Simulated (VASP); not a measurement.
A run of VASP 6.6.1 is set up as follows.

File INCAR:

```
SYSTEM = Cd2Se3
ALGO = Normal ; EDIFF = 1E-6
ENCUT = 500 ; GGA = PE
GGA_COMPAT = .False. ; ISIF = 2
ISMEAR = 0 ; LASPH = .True.
LCHARG = .False. ; LREAL = .False.
LWAVE = .False. ; NBANDS = 29
NELM = 120 ; PREC = Accurate
SIGMA = 0.2
```

Contents of KPOINTS:

```
k-points
0
Gamma
  4 4 4
  0 0 0
```

POSCAR

```
Cd2Se3
1.0
   -2.6934400289      2.6934400289      5.3084177032
    2.6934400289     -2.6934400289      5.3084177032
    2.6934400289      2.6934400289     -5.3084177032
Cd Se
2 3
Direct
    0.5000000000      0.0000000000      0.5000000000
    0.0000000000      0.5000000000      0.5000000000
    0.7500000000      0.2500000000      0.5000000000
    0.2500000000      0.7500000000      0.5000000000
    0.0000000000      0.0000000000      0.0000000000
```

Potentials or basis: VASP PAW PBE potentials, release 64 (Cd, Se).

Launch:

```bash
$ cat potpaw_PBE.64/Cd/POTCAR potpaw_PBE.64/Se/POTCAR > POTCAR
$ mpirun -np 1 vasp_std > vasp.out
```

(1) What does it give for the band gap on the k mesh?

(2) What does it give for the pressure?

Results:

(1) zero (bands 21 and 22 overlap by 0.53 eV).

(2) 0.4 GPa.

Caveat: semilocal functionals underestimate gaps, and a narrow one can read as zero.

Run time: the PBE single point behind this (5 atoms in its input) needed 94 s on one MPI rank of Intel Xeon 8481C. The host was shared with other jobs, which can slow a run.
